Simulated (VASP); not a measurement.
# Ta16F in VASP: relaxation of the atoms with PBE

Aim: the relaxation of the atoms of Ta16F with PBE.

Everything below comes from runs of VASP 6.6.1. Logs are shortened: lines on timing, memory, paths and dates and some standing lists are left out, and cuts for length are marked.

**1. The cell of the first run**

The cell holds a slab with vacuum, 17 atoms: a = 6.638 Å, b = 6.638 Å, c = 20.300 Å, α = 90.00°, β = 90.00°, γ = 90.00°.

**2. Relaxation of the atoms, PBE**

File INCAR:

```
ALGO = Normal
DIPOL = 0.5 0.5 0.331
EDIFF = 1E-7
EDIFFG = -0.025
ENCUT = 520
GGA = PE
GGA_COMPAT = False
IBRION = 2
IDIPOL = 3
ISIF = 2
ISMEAR = 0
KPAR = 4
LASPH = True
LCHARG = False
LDIPOL = True
LREAL = False
LWAVE = False
NELM = 120
NELMDL = -8
NELMIN = 4
NSW = 36
PREC = Accurate
SIGMA = 0.1
```

File KPOINTS:

```
k-points
0
Gamma
  4 4 1
```

File POSCAR:

```
Ta16F
1.0
    6.6379342675      0.0000000000      0.0000000000
    0.0000000000      6.6379342675      0.0000000000
    0.0000000000      0.0000000000     20.2996559605
Ta F
16 1
Selective dynamics
Direct
    0.2500000000      0.2500000000      0.1970476745  F F F
    0.2500000000      0.7500000000      0.1970476745  F F F
    0.7500000000      0.2500000000      0.1970476745  F F F
    0.7500000000      0.7500000000      0.1970476745  F F F
    0.0000000000      0.0000000000      0.2787970189  F F F
    0.0000000000      0.5000000000      0.2787970189  F F F
    0.5000000000      0.0000000000      0.2787970189  F F F
    0.5000000000      0.5000000000      0.2787970189  F F F
    0.2500000000      0.2500000000      0.3599139072  F F F
    0.2500000000      0.7500000000      0.3599139072  F F F
    0.7500000000      0.2500000000      0.3599139072  F F F
    0.7500000000      0.7500000000      0.3599139072  F F F
    0.0000000000      0.0000000000      0.4334879358  F F F
    0.0000000000      0.5000000000      0.4334879358  F F F
    0.5000000000      0.0000000000      0.4334879358  F F F
    0.5000000000      0.5000000000      0.4334879358  F F F
    0.0000000000      0.0000000000      0.5458051103  F F T
```

Potentials or basis: VASP PAW PBE potentials, release 64 (Ta_pv, F).

Command:

```bash
$ cat potpaw_PBE.64/Ta_pv/POTCAR potpaw_PBE.64/F/POTCAR > POTCAR
$ mpirun -np 4 vasp_std > vasp.out
```

OUTCAR:

```text
EDIFF = 1E-7
   EDIFFG = -0.025
   ENCUT = 520
   GGA = PE
   IBRION = 2
   ISIF = 2
   ISMEAR = 0
   LASPH = True
   LREAL = False
   NELM = 120
   NELMDL = -8
   NELMIN = 4
   NSW = 36
   PREC = Accurate

 ion  position               nearest neighbor table
   1  0.250  0.250  0.197-   5 2.87   6 2.87   7 2.87   8 2.87   9 3.31   3 3.32   2 3.32   2 3.32
                             3 3.32
   2  0.250  0.750  0.197-   5 2.87   6 2.87   7 2.87   8 2.87  10 3.31   4 3.32   1 3.32   1 3.32
                             4 3.32
   3  0.750  0.250  0.197-   5 2.87   6 2.87   7 2.87   8 2.87  11 3.31   4 3.32   1 3.32   4 3.32
                             1 3.32
   4  0.750  0.750  0.197-   5 2.87   6 2.87   7 2.87   8 2.87  12 3.31   3 3.32   2 3.32   3 3.32
                             2 3.32
   5  0.000  0.000  0.279-   9 2.87  10 2.87  11 2.87  12 2.87   1 2.87   2 2.87   3 2.87   4 2.87
                            13 3.14   7 3.32   6 3.32   6 3.32   7 3.32
   6  0.000  0.500  0.279-   9 2.87  10 2.87  11 2.87  12 2.87   1 2.87   2 2.87   3 2.87   4 2.87
                            14 3.14   8 3.32   5 3.32   5 3.32   8 3.32
   7  0.500  0.000  0.279-   9 2.87  10 2.87  11 2.87  12 2.87   1 2.87   2 2.87   3 2.87   4 2.87
                            15 3.14   8 3.32   5 3.32   8 3.32   5 3.32
   8  0.500  0.500  0.279-   9 2.87  10 2.87  11 2.87  12 2.87   1 2.87   2 2.87   3 2.87   4 2.87
                            16 3.14   7 3.32   6 3.32   7 3.32   6 3.32
   9  0.250  0.250  0.360-  13 2.78  14 2.78  15 2.78  16 2.78   5 2.87   6 2.87   7 2.87   8 2.87
                             1 3.31  10 3.32  11 3.32  10 3.32  11 3.32
  10  0.250  0.750  0.360-  13 2.78  14 2.78  15 2.78  16 2.78   5 2.87   6 2.87   7 2.87   8 2.87
                             2 3.31   9 3.32  12 3.32   9 3.32  12 3.32
  11  0.750  0.250  0.360-  13 2.78  14 2.78  15 2.78  16 2.78   5 2.87   6 2.87   7 2.87   8 2.87
                             3 3.31   9 3.32  12 3.32  12 3.32   9 3.32
  12  0.750  0.750  0.360-  13 2.78  14 2.78  15 2.78  16 2.78   5 2.87   6 2.87   7 2.87   8 2.87
                             4 3.31  10 3.32  11 3.32  11 3.32  10 3.32
  13  0.000  0.000  0.433-  17 2.28  10 2.78  11 2.78  12 2.78   9 2.78   5 3.14  15 3.32  14 3.32
                            14 3.32  15 3.32
  14  0.000  0.500  0.433-   9 2.78  10 2.78  11 2.78  12 2.78   6 3.14  13 3.32  16 3.32  13 3.32
                            16 3.32
  15  0.500  0.000  0.433-   9 2.78  10 2.78  11 2.78  12 2.78   7 3.14  13 3.32  16 3.32  16 3.32
                            13 3.32
  16  0.500  0.500  0.433-   9 2.78  10 2.78  11 2.78  12 2.78   8 3.14  14 3.32  15 3.32  15 3.32
                            14 3.32
  17  0.000  0.000  0.546-  13 2.28

  LATTYP: Found a simple tetragonal cell.
 ALAT       =     6.6379342675
 C/A-ratio  =     3.0581284994

  Lattice vectors:

 A1 = (   6.6379342675,   0.0000000000,   0.0000000000)
 A2 = (   0.0000000000,   6.6379342675,   0.0000000000)
 A3 = (   0.0000000000,   0.0000000000,  20.2996559605)

Analysis of symmetry for initial positions (statically):
=====================================================================
 Subroutine PRICEL returns:
 Original cell was already a primitive cell.

 Routine SETGRP: Setting up the symmetry group for a
 simple tetragonal supercell.

 Subroutine GETGRP returns: Found  8 space group operations
 (whereof  8 operations were pure point group operations)
 out of a pool of 16 trial point group operations.

The static configuration has the point symmetry C_4v.

Analysis of symmetry for dynamics (positions and initial velocities):
=====================================================================
 Subroutine PRICEL returns:
 Original cell was already a primitive cell.

 Routine SETGRP: Setting up the symmetry group for a
 simple tetragonal supercell.

 Subroutine GETGRP returns: Found  8 space group operations
 (whereof  8 operations were pure point group operations)
 out of a pool of 16 trial point group operations.

The dynamic configuration has the point symmetry C_4v.

Analysis of constrained symmetry for selective dynamics:
=====================================================================
 Subroutine PRICEL returns:
 Original cell was already a primitive cell.

 Routine SETGRP: Setting up the symmetry group for a
 simple tetragonal supercell.

 Subroutine GETGRP returns: Found  8 space group operations
 (whereof  8 operations were pure point group operations)
 out of a pool of 16 trial point group operations.

The constrained configuration has the point symmetry C_4v.

 Subroutine INISYM returns: Found  8 space group operations
 (whereof  8 operations are pure point group operations),
 and found     1 'primitive' translations

[... 86 lines left out ...]
  0.500000  0.500000  0.000000      1.000000
   k-points           NKPTS =      6   k-points in BZ     NKDIM =      6   number of bands    NBANDS=    109
   number of dos      NEDOS =    301   number of ions     NIONS =     17
   total plane-waves  NPLWV = 400000
   dimension x,y,z NGX =    50 NGY =   50 NGZ =  160
   dimension x,y,z NGXF=   100 NGYF=  100 NGZF=  320
   ions per type =              16   1
   NGX,Y,Z   is equivalent  to a cutoff of  12.52, 12.52, 13.10 a.u.
   NGXF,Y,Z  is equivalent  to a cutoff of  25.04, 25.04, 26.21 a.u.
 SYSTEM =  unknown system
   PREC   = accura    normal or accurate (medium, high low for compatibility)
   ISTART =      0    job   : 0-new  1-cont  2-samecut
   ICHARG =      2    charge: 1-file 2-atom 10-const
   ISPIN  =      1    spin polarized calculation?
   LNONCOLLINEAR =      F non collinear calculations
   LSORBIT =      F    spin-orbit coupling
   LASPH  =      T    aspherical Exc in radial PAW
   ENCUT  =  520.0 eV  38.22 Ry    6.18 a.u.  12.34 12.34 37.74*2*pi/ulx,y,z
   NELM   =    120;   NELMIN=  4; NELMDL= -8     # of ELM steps
   EDIFF  = 0.1E-06   stopping-criterion for ELM
   LREAL  =      F    real-space projection
   EDIFFG = -.3E-01   stopping-criterion for IOM
   NSW    =     36    number of steps for IOM
   IBRION =      2    ionic relax: 0-MD 1-quasi-New 2-CG
   NFREE  =      1    steps in history (QN), initial steepest desc. (CG)
   ISIF   =      2    stress and relaxation
   ISYM   =      2    0-nonsym 1-usesym 2-fastsym
   POTIM  = 0.5000    time-step for ionic-motion
   TEBEG  =    0.0;   TEEND  =   0.0 temperature during run
   PSTRESS=    0.0 pullay stress
   NELECT =     183.0000    total number of electrons
   NUPDOWN=      -1.0000    fix difference up-down
   EMIN   =  10.00;   EMAX   =-10.00  energy-range for DOS
   EFERMI =   0.00;   METHOD = LEGACY
   ISMEAR =     0;   SIGMA  =   0.10  broadening in eV -4-tet -1-fermi 0-gaus
   EFERMI_NEDOS =   21; number of points for ismear=-14 and -15
   IALGO  =     38    algorithm
   IMIX   =      4    mixing-type and parameters
     AMIX     =   0.40;   BMIX     =  1.00
     AMIX_MAG =   1.60;   BMIX_MAG =  1.00
  volume/ion in A,a.u.               =      52.61       355.06
  Fermi-wavevector in a.u.,A,eV,Ry     =   0.964659  1.822941 12.661124  0.930566
  Thomas-Fermi vector in A             =   2.094309
   LORBIT       =      0    0 simple, 1 ext, 2 COOP (PROOUT), +10 PAW based schemes
   GGA     = PE    functional components
   LHFCALC =     F    Hartree Fock is set to
   AEXX    =    0.0000 exact exchange contribution
   IVDW    =     0    specifies the selected vdW correction
   LEPSILON=     F    determine dielectric tensor
   LRPA    =     F    only Hartree local field effects (RPA)
 conjugate gradient relaxation of ions
 non-spin polarized calculation
 Gauss-broadening in eV      SIGMA  =   0.10
  energy-cutoff  :      520.00
  volume of cell :      894.45
 maximum number of plane-waves:     24163
 NGX is ok and might be reduce to    50

--------------------------------------- Ionic step        1  -------------------------------------------

 number of electron     182.9999944 magnetization

 Free energy of the ion-electron system (eV)
  ---------------------------------------------------
  ext. energy  EPLUGINS =         0.00000000
  ---------------------------------------------------
  free energy    TOTEN  =      -179.60801181 eV

  energy without entropy =     -179.53172382  energy(sigma->0) =     -179.56986781

------------------------ aborting loop because EDIFF is reached ----------------------------------------

  FORCE on cell =-STRESS in cart. coord.  units (eV):
  Direction    XX          YY          ZZ          XY          YZ          ZX
  --------------------------------------------------------------------------------------
  -------------------------------------------------------------------------------------
  Total      -17.5036616    -17.5036616    -10.5845856      0.0000000      0.0000000      0.0000000
  in kB      -31.3534199    -31.3534199    -18.9596306      0.0000000      0.0000000      0.0000000
  external PRESSURE =     -27.2221568 kB  Pullay stress =       0.0000000 kB
[... 83 lines left out ...]
  FREE ENERGIE OF THE ION-ELECTRON SYSTEM (eV)
  ---------------------------------------------------
  free  energy   TOTEN  =      -180.0008249497 eV

  energy  without entropy=     -179.9235763741  energy(sigma->0) =     -179.96220066

 dipolmoment           0.000000      0.000000     -0.044477 electrons x Angstroem

--------------------------------------- Ionic step        3  -------------------------------------------

 number of electron     182.9999943 magnetization

------------------------ aborting loop because EDIFF is reached ----------------------------------------
[... 150 lines left out ...]
 number of electron     182.9999945 magnetization

------------------------ aborting loop because EDIFF is reached ----------------------------------------

 vacuum level on the upper side and lower side of the slab       (xc-potential included)        -0.003        -0.265

  FORCE on cell =-STRESS in cart. coord.  units (eV):
  Direction    XX          YY          ZZ          XY          YZ          ZX
  --------------------------------------------------------------------------------------
  -------------------------------------------------------------------------------------
  Total      -16.7426514    -16.7426514     -3.1327082      0.0000000      0.0000000      0.0000000
  in kB      -29.9902609    -29.9902609     -5.6114611      0.0000000      0.0000000      0.0000000
  external PRESSURE =     -21.8639943 kB  Pullay stress =       0.0000000 kB
[... 38 lines left out ...]
--------------------------------------- Ionic step        7  -------------------------------------------

 number of electron     182.9999944 magnetization

 dipolmoment           0.000000      0.000000      0.058647 electrons x Angstroem

 Free energy of the ion-electron system (eV)
  ---------------------------------------------------
  ext. energy  EPLUGINS =         0.00000000
  ---------------------------------------------------
  free energy    TOTEN  =      -180.29285878 eV

  energy without entropy =     -180.21393255  energy(sigma->0) =     -180.25339567

 E-fermi :  -0.6321     XC(G=0):  -5.2983

 val. band max:       -0.6597360221   @ k =   0.0000   0.0000   0.0000
 cond. band min:      -0.6117962750   @ k =   0.5000   0.2500   0.0000
 fundamental gap:      0.0479397471
 Fermi energy:        -0.6320866570

 k-point     1 :       0.0000    0.0000    0.0000
  band No.  band energies     occupation
      1     -35.7755      2.00000
      2     -35.6567      2.00000
      3     -35.6497      2.00000
      4     -35.6497      2.00000
      5     -35.6379      2.00000
      6     -35.6379      2.00000
[... 625 lines left out ...]
    102      -0.1963      0.00000
    103      -0.0275      0.00000
 [bands above 103 left out]

------------------------ aborting loop because EDIFF is reached ----------------------------------------

 vacuum level on the upper side and lower side of the slab       (xc-potential included)         0.037        -0.249

  FORCE on cell =-STRESS in cart. coord.  units (eV):
  Direction    XX          YY          ZZ          XY          YZ          ZX
  --------------------------------------------------------------------------------------
  -------------------------------------------------------------------------------------
  Total      -16.7513971    -16.7513971     -3.2576577      0.0000000     -0.0000000      0.0000000
  in kB      -30.0059266    -30.0059266     -5.8352767      0.0000000     -0.0000000      0.0000000
  external PRESSURE =     -21.9490433 kB  Pullay stress =       0.0000000 kB
[... 32 lines left out ...]
  FREE ENERGIE OF THE ION-ELECTRON SYSTEM (eV)
  ---------------------------------------------------
  free  energy   TOTEN  =      -180.2928587825 eV

  energy  without entropy=     -180.2139325491  energy(sigma->0) =     -180.25339567

 reached required accuracy - stopping structural energy minimisation

 vacuum level on the upper side and lower side of the slab         3.547         3.260
```

It took 36 min on 4 MPI ranks of AMD EPYC 9R45 (Zen 5), shared host; peak memory 1.2 GiB.

Results:

- Free energy: -180.2929 eV
- Energy gained by relaxing: 40.3 meV/atom
- Ionic steps: 7
- Band gap on the k mesh: zero (an odd number of electrons rules out a gap without spin polarisation)

The path:
```tsv
step	energy change (eV)	largest force on free atoms (eV/Å)	pressure (GPa)
1	0.0000	2.9647	-2.72
2	-0.3928	2.4286	-2.59
3	-0.6543	1.2177	-2.03
4	-0.6748	0.5989	-2.28
5	-0.6847	0.0879	-2.21
6	-0.6848	0.0486	-2.19
7	-0.6848	0.0125	-2.19
```

Final structure:
```cif
data_structure
_symmetry_space_group_name_H-M 'P 1'
_symmetry_Int_Tables_number 1
_cell_length_a 6.6379
_cell_length_b 6.6379
_cell_length_c 20.2997
_cell_angle_alpha 90.000
_cell_angle_beta 90.000
_cell_angle_gamma 90.000
_cell_volume 894.45
loop_
_atom_site_label
_atom_site_type_symbol
_atom_site_fract_x
_atom_site_fract_y
_atom_site_fract_z
_atom_site_occupancy
Ta1 Ta 0.25000 0.25000 0.19705 1
Ta2 Ta 0.25000 0.75000 0.19705 1
Ta3 Ta 0.75000 0.25000 0.19705 1
Ta4 Ta 0.75000 0.75000 0.19705 1
Ta5 Ta 0.00000 0.00000 0.27880 1
Ta6 Ta 0.00000 0.50000 0.27880 1
Ta7 Ta 0.50000 0.00000 0.27880 1
Ta8 Ta 0.50000 0.50000 0.27880 1
Ta9 Ta 0.25000 0.25000 0.35991 1
Ta10 Ta 0.25000 0.75000 0.35991 1
Ta11 Ta 0.75000 0.25000 0.35991 1
Ta12 Ta 0.75000 0.75000 0.35991 1
Ta13 Ta 0.00000 0.00000 0.43349 1
Ta14 Ta 0.00000 0.50000 0.43349 1
Ta15 Ta 0.50000 0.00000 0.43349 1
Ta16 Ta 0.50000 0.50000 0.43349 1
F1 F 0.00000 0.00000 0.52885 1
```

Caveat: spin-orbit coupling is left out, which moves the levels of the heavy elements.

The gap in the log of VASP goes by the Fermi energy; the results here count the filled bands.